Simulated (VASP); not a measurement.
# Ge (Imma) in VASP: further runs, part 2 of 2

VASP 6.6.1. Earlier steps stand in the parts before.

**4. Single point, LDA (atoms displaced along a vibrational mode)**

INCAR reads:

```
SYSTEM = Ge
ALGO     = Normal         ! electronic algorithm
EDIFF    = 1E-6           ! SCF threshold, eV
ENCUT    = 520            ! plane-wave cutoff, eV
ISIF     = 2              ! what is computed and relaxed
ISMEAR   = 0              ! smearing method
LASPH    = .TRUE.         ! aspherical terms in the spheres
LCHARG   = .FALSE.        ! write CHGCAR
LREAL    = .FALSE.        ! projectors in reciprocal space
LWAVE    = .FALSE.        ! write WAVECAR
NBANDS   = 21             ! bands
NELM     = 80             ! most SCF steps
PREC     = Accurate       ! precision mode
SIGMA    = 0.15           ! smearing width, eV
```

KPOINTS reads:

```
k-points
0
G
  14 14 14
  0 0 0
```

POSCAR reads:

```
Ge
1.0
    0.0000000000      2.8107124513      2.8107124513
    2.8107124513      0.0000000000      2.8107124513
    2.8107124513      2.8107124513      0.0000000000
Ge
2
Direct
    0.5058348196      0.4941651804      0.4941651804
    0.7441651804      0.7558348196      0.7558348196
```

Potentials or basis: VASP PAW LDA potentials, release 64 (Ge_d).

Command:

```bash
> cat potpaw_LDA.64/Ge_d/POTCAR > POTCAR
> mpirun -np 1 vasp_std > vasp.out
```

OUTCAR:

```text
SYSTEM = Ge
   EDIFF = 1E-6
   ENCUT = 520
   ISIF = 2
   ISMEAR = 0
   LASPH = .TRUE.
   LREAL = .FALSE.
   NELM = 80
   PREC = Accurate

 ion  position               nearest neighbor table
   1  0.506  0.494  0.494-   2 2.40   2 2.40   2 2.47   2 2.47
   2  0.744  0.756  0.756-   1 2.40   1 2.40   1 2.47   1 2.47

  LATTYP: Found a face centered cubic cell.
 ALAT       =     5.6214249026

  Lattice vectors:

 A1 = (   0.0000000000,   2.8107124513,   2.8107124513)
 A2 = (   2.8107124513,   0.0000000000,   2.8107124513)
 A3 = (   2.8107124513,   2.8107124513,   0.0000000000)

Analysis of symmetry for initial positions (statically):
=====================================================================
 Subroutine PRICEL returns:
 Original cell was already a primitive cell.

 Routine SETGRP: Setting up the symmetry group for a
 face centered cubic supercell.

 Subroutine GETGRP returns: Found  8 space group operations
 (whereof  4 operations were pure point group operations)
 out of a pool of 48 trial point group operations.

The static configuration has the point symmetry C_2v.
 The point group associated with its full space group is D_2h.

Analysis of symmetry for dynamics (positions and initial velocities):
=====================================================================
 Subroutine PRICEL returns:
 Original cell was already a primitive cell.

 Routine SETGRP: Setting up the symmetry group for a
 face centered cubic supercell.

 Subroutine GETGRP returns: Found  8 space group operations
 (whereof  4 operations were pure point group operations)
 out of a pool of 48 trial point group operations.

The dynamic configuration has the point symmetry C_2v.
 The point group associated with its full space group is D_2h.

 Subroutine INISYM returns: Found  8 space group operations
 (whereof  4 operations are pure point group operations),
 and found     1 'primitive' translations

[... 112 lines left out ...]
   IMIX   =      4    mixing-type and parameters
     AMIX     =   0.40;   BMIX     =  1.00
     AMIX_MAG =   1.60;   BMIX_MAG =  1.00
  volume/ion in A,a.u.               =      22.20       149.85
  Fermi-wavevector in a.u.,A,eV,Ry     =   1.403787  2.652772 26.811869  1.970617
  Thomas-Fermi vector in A             =   2.526414
   LORBIT       =      0    0 simple, 1 ext, 2 COOP (PROOUT), +10 PAW based schemes
   GGA     = CA    functional components
   LHFCALC =     F    Hartree Fock is set to
   AEXX    =    0.0000 exact exchange contribution
   IVDW    =     0    specifies the selected vdW correction
   LEPSILON=     F    determine dielectric tensor
   LRPA    =     F    only Hartree local field effects (RPA)
 non-spin polarized calculation
 Gauss-broadening in eV      SIGMA  =   0.15
  energy-cutoff  :      520.00
  volume of cell :       44.41
 maximum number of plane-waves:      1243
 NGX is ok and might be reduce to    30
   NGX = 15   NGY = 15   NGZ = 15

 number of electron      27.9999992 magnetization

 Free energy of the ion-electron system (eV)
  ---------------------------------------------------
  ext. energy  EPLUGINS =         0.00000000
  ---------------------------------------------------
  free energy    TOTEN  =       -10.36770639 eV

  energy without entropy =      -10.36699215  energy(sigma->0) =      -10.36734927

 E-fermi :   5.0214     XC(G=0): -10.3805

 val. band max:        4.9811435120   @ k =   0.4286   0.0000   0.0000
 cond. band min:       5.0632057988   @ k =   0.0000   0.0714   0.0000
 fundamental gap:      0.0820622868
 Fermi energy:         5.0214036460

 k-point     1 :       0.0000    0.0000    0.0000
  band No.  band energies     occupation
      1     -20.0750      2.00000
      2     -20.0630      2.00000
      3     -20.0437      2.00000
      4     -20.0230      2.00000
      5     -20.0211      2.00000
      6     -19.8084      2.00000
[... 565 lines left out ...]
     20      13.1501      0.00000
     21      13.8767      0.00000

 [... further k-points ...]

------------------------ aborting loop because EDIFF is reached ----------------------------------------

  FORCE on cell =-STRESS in cart. coord.  units (eV):
  Direction    XX          YY          ZZ          XY          YZ          ZX
  --------------------------------------------------------------------------------------
  -------------------------------------------------------------------------------------
  Total        0.0877758      0.1329920      0.1329920      0.0000000     -0.5834548      0.0000000
  in kB        3.1666939      4.7979624      4.7979624      0.0000000    -21.0493442      0.0000000
  external PRESSURE =       4.2542062 kB  Pullay stress =       0.0000000 kB

 VOLUME and BASIS-vectors are now :
 -----------------------------------------------------------------------------
  energy-cutoff  :      520.00
  volume of cell :       44.41
      direct lattice vectors                 reciprocal lattice vectors
     0.000000000  2.810712451  2.810712451    -0.177890840  0.177890840  0.177890840
     2.810712451  0.000000000  2.810712451     0.177890840 -0.177890840  0.177890840
     2.810712451  2.810712451  0.000000000     0.177890840  0.177890840 -0.177890840

 POSITION                                       TOTAL-FORCE (eV/Angst)
 -----------------------------------------------------------------------------------
      2.77791      2.81071      2.81071         0.739267      0.000000      0.000000
      4.24887      4.21607      4.21607        -0.739267      0.000000      0.000000
 -----------------------------------------------------------------------------------
    total drift:                               -0.000000     -0.000000     -0.000000

  FREE ENERGIE OF THE ION-ELECTRON SYSTEM (eV)
  ---------------------------------------------------
  free  energy   TOTEN  =       -10.3677063906 eV

  energy  without entropy=      -10.3669921542  energy(sigma->0) =      -10.36734927
```

It took 7.7 min on 1 thread of Intel Xeon 8259CL, shared host; peak memory 0.4 GiB.

What came out:

- Free energy: -10.3677 eV
- Pressure: 0.4 GPa
- Largest force: 0.739 eV/Å
- Band gap on the k mesh: zero (bands 14 and 15 overlap by 0.15 eV)

Forces in eV/Å, atoms in the order of the input:
```
Ge   0.739  0.000  0.000
Ge  -0.739  0.000  0.000
```

Stress tensor (GPa, compression positive):
```
 0.32  0.00  0.00
 0.00  0.48 -2.10
 0.00 -2.10  0.48
```

Caveat: the cell differs from its parent crystal (atoms displaced along a vibrational mode); semilocal functionals underestimate gaps, and a narrow one can read as zero.

**5. The runs side by side**

```tsv
cell	gap on the mesh (eV)	pressure (GPa)	largest force (eV/Å)
as given, atomic positions A	0.04	0.3	0.37
as given, atomic positions B	none	0.6	1.10
as given, atomic positions C	none	0.4	0.74
```

Alike in all rows: task single point; level LDA; potentials or basis VASP PAW LDA potentials, release 64 (Ge_d); no spin polarisation; k mesh 14 × 14 × 14; cutoff (eV) 520; smearing gaussian 0.15 eV.

Caveats: semilocal functionals underestimate gaps, and a narrow one can read as zero; forces of over 1 eV/Å act on the atoms, so gaps and moduli don't describe the material at rest (at least some runs).

Absolute energies hang on the potentials; compare differences alone.

The gap in the log of VASP goes by the Fermi energy; the results here count the filled bands.